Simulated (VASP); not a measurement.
Write the native input for VASP 6.6.1 that does the following.

| Quantity | Value |
| --- | --- |
| Task | single point |
| Functional | r2SCAN |
| Potentials or basis | VASP PAW PBE potentials, release 64 (In_d, P) |
| Cutoff | 550 eV |
| k mesh | 6 × 6 × 6 |
| Occupations | fermi-dirac, width 0.05 eV |
| Spin | no spin polarisation |
| Dipole correction | no |
| Further INCAR settings | ALGO = Normal; EDIFF = 1e-06; NBANDS = 16 |

The system is InP.

```
In P
1.0
     0.00000    2.95381    2.95381
     2.95381    0.00000    2.95381
     2.95381    2.95381    0.00000
In P
1 1
Cartesian
  0.0000 0.0000 0.0000
  1.4769 1.4769 1.4769
```

These files were run (other wordings do the same):

POSCAR

```
InP
1.0
    0.0000000000      2.9538133435      2.9538133435
    2.9538133435      0.0000000000      2.9538133435
    2.9538133435      2.9538133435      0.0000000000
In P
1 1
Direct
    0.0000000000      0.0000000000      0.0000000000
    0.2500000000      0.2500000000      0.2500000000
```

INCAR.step1

```
SYSTEM = InP
PREC = Accurate
ENCUT = 550
ISMEAR = -1
SIGMA = 0.05
LREAL = .False.
LASPH = .True.
NELM = 120
NBANDS = 16
GGA = PE
ALGO = Normal
EDIFF = 1E-5
LWAVE = .True.
LCHARG = .False.
GGA_COMPAT = .False.
```

INCAR.step2

```
SYSTEM = InP
PREC = Accurate
ENCUT = 550
EDIFF = 1E-6
ISMEAR = -1
SIGMA = 0.05
LREAL = .False.
LASPH = .True.
NELM = 120
ALGO = Normal
ISIF = 2
LWAVE = .False.
LCHARG = .True.
METAGGA = R2SCAN
LMIXTAU = .True.
LELF = .True.
LVHAR = .True.
NBANDS = 16
ISTART = 1
GGA_COMPAT = .False.
```

KPOINTS

```
regular mesh
0
Gamma
  6 6 6
  0 0 0
```

Potentials or basis: VASP PAW PBE potentials, release 64 (In_d, P).

Run with:

```bash
$ cat potpaw_PBE.64/In_d/POTCAR potpaw_PBE.64/P/POTCAR > POTCAR
$ cp INCAR.step1 INCAR
$ mpirun -np 1 vasp_std > vasp.out
$ cp INCAR.step2 INCAR
$ mpirun -np 1 vasp_std > vasp.out
```

Results of the run:

```
Pressure               : -0.1 GPa
Band gap on the k mesh : 1.03 eV
```

Caveat: the PAW data sets were made with another functional, which shifts forces and pressure a little; spin-orbit coupling is left out, which moves the levels of the heavy elements.

It used 43 s of CPU time on 1 thread of Intel Xeon 8481C, with other jobs on the host.
